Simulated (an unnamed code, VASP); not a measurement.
IrO2: VASP beside the unnamed code

The input INCAR:

```
SYSTEM = IrO2
PREC = Accurate ; ENCUT = 520
EDIFF = 1E-8 ; ISMEAR = -1
SIGMA = 0.05 ; LREAL = .FALSE.
LASPH = .TRUE. ; NELM = 120
ALGO = Normal ; ISIF = 2
LWAVE = .FALSE. ; LCHARG = .FALSE.
GGA = PS ; LEFG = .TRUE.
NBANDS = 30 ; GGA_COMPAT = .FALSE.
```

KPOINTS

```
Automatic mesh
0
G
  8 8 11
  0 0 0
```

The input POSCAR:

```
IrO2
1.0
    4.4071579031      0.0000000000      0.0000000000
    0.0000000000      4.4071579031      0.0000000000
    0.0000000000      0.0000000000      3.0817778980
Ir O
2 4
Direct
    0.0000000000      0.0000000000      0.0000000000
    0.5000000000      0.5000000000      0.5000000000
    0.3110000000      0.3110000000      0.0000000000
    0.1890000000      0.8110000000      0.5000000000
    0.6890000000      0.6890000000      0.0000000000
    0.8110000000      0.1890000000      0.5000000000
```

Input for the unnamed code:

```yaml
crystal:
  lattice:
    - [4.4071579031, 0.0, 0.0]
    - [0.0, 4.4071579031, 0.0]
    - [0.0, 0.0, 3.081777898]
  atoms:
    - { symbol: Ir, position: [0.0, 0.0, 0.0] }
    - { symbol: Ir, position: [0.5, 0.5, 0.5] }
    - { symbol: O, position: [0.311, 0.311, 0.0] }
    - { symbol: O, position: [0.189, 0.811, 0.5] }
    - { symbol: O, position: [0.689, 0.689, 0.0] }
    - { symbol: O, position: [0.811, 0.189, 0.5] }
kpoints:
  mp_grid: { grid: [8, 8, 11] }
scf:
  occupations: { method: fermi_dirac, width: 0.05 }
hamiltonian:
  xc: pbesol
  pseudopotentials: { kind: paw }
output:
  forces: true
  stress: true
  eigenvalues: true
  efg: { contact_densities: true }
  write_density: true
  write_potential: true
  elf: true
  volumetric_format: npy
```

Change from the starting cell: volume scaled by 0.94, PAW files.

Alike in both runs: task electric field gradients; functional PBEsol; k mesh 8 × 8 × 11; occupations fermi-dirac, width 0.05 eV; no spin polarisation.

|  | VASP | unnamed code |
| --- | --- | --- |
| version | VASP 6.6.1 | unnamed code |
| potentials or method | VASP PAW PBE potentials, release 64 (Ir, O) | PAW with the unnamed code's default frozen-core files, scalar-relativistic |
| plane-wave cutoff (eV) | 520 | 420 |
| valence electrons in the cell | 42 | 58 |

|  | VASP | unnamed code | unnamed code less VASP |
| --- | --- | --- | --- |
| pressure (GPa) | 23.4 | 19.4 | -3.97 |
| traceless stress, the component that is largest in VASP (GPa) | 11.60 | 10.27 | -1.330 |
| rms of the force components (eV/Å) | 0.406 | 0.382 | -0.0242 |
| size of Vzz on the site where it differs most (V/Å²) | 278.0 | 174.5 | -103.53 |

VASP's potentials were made for PBE, not for PBEsol. Atom by atom the forces differ by 0.024 eV/Å (rms over components). With one functional, cell and mesh, what is left measures potentials, basis and numerics. VASP's potentials hold 42 valence electrons a cell and the unnamed code's 58, so a difference there can come from the potentials and not from the codes.

Neither program's run includes spin-orbit coupling.

Cost of the runs:

|  | VASP | unnamed code |
| --- | --- | --- |
| wall time | not given | 4.2 s |
| run on | 1 core | 2 threads |
| processor | Intel Xeon 8259CL | Intel Xeon 6975P-C (Granite Rapids) |
| launch command | `mpirun -np 1 vasp_std > vasp.out` | `dft run input.yaml --threads 2 --pin off --max-ram 8192MiB --backend cpu --events-out ev --progress --plain --runs-dir out` |

Each run was timed once on a host shared with other jobs, which can slow it. A time includes anything else that the run computed. The unnamed code was a development build.
